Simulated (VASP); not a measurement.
A run of VASP 6.6.1:

File INCAR:

```
SYSTEM = WS2F
PREC = Accurate
ENCUT = 600
EDIFF = 1E-6
ISMEAR = 0
SIGMA = 0.15
LREAL = .False.
LASPH = .True.
NELM = 120
ALGO = Normal
ISIF = 2
LWAVE = .False.
LCHARG = .False.
GGA = PE
NBANDS = 43
GGA_COMPAT = .False.
```

The input KPOINTS:

```
regular mesh
0
Gamma
  3 3 3
  0 0 0
```

File POSCAR:

```
WS2F
1.0
   -3.4592405152      3.4592405152      2.9955711096
    3.4592405152     -3.4592405152      2.9955711096
    3.4592405152      3.4592405152     -2.9955711096
W S F
2 4 2
Direct
    0.2500000000      0.7500000000      0.5000000000
    0.7500000000      0.2500000000      0.5000000000
    0.6753781133      0.1753781133      0.8507562267
    0.1753781133      0.3246218867      0.5000000000
    0.3246218867      0.8246218867      0.1492437733
    0.8246218867      0.6753781133      0.5000000000
    0.2500000000      0.2500000000      0.0000000000
    0.7500000000      0.7500000000      0.0000000000
```

Potentials or basis: VASP PAW PBE potentials, release 64 (W_sv, S, F).

Command:

```sh
$ cat potpaw_PBE.64/W_sv/POTCAR potpaw_PBE.64/S/POTCAR potpaw_PBE.64/F/POTCAR > POTCAR
$ mpirun -np 1 vasp_std > vasp.out
```

Hardware: 1 thread of Intel Xeon 8481C, with other jobs on the host.

Estimate the wall time of this run.

It took 99 s on 1 thread of Intel Xeon 8481C (shared host), peak memory 0.33 GiB. Counts: scf iterations 25, k points 6.
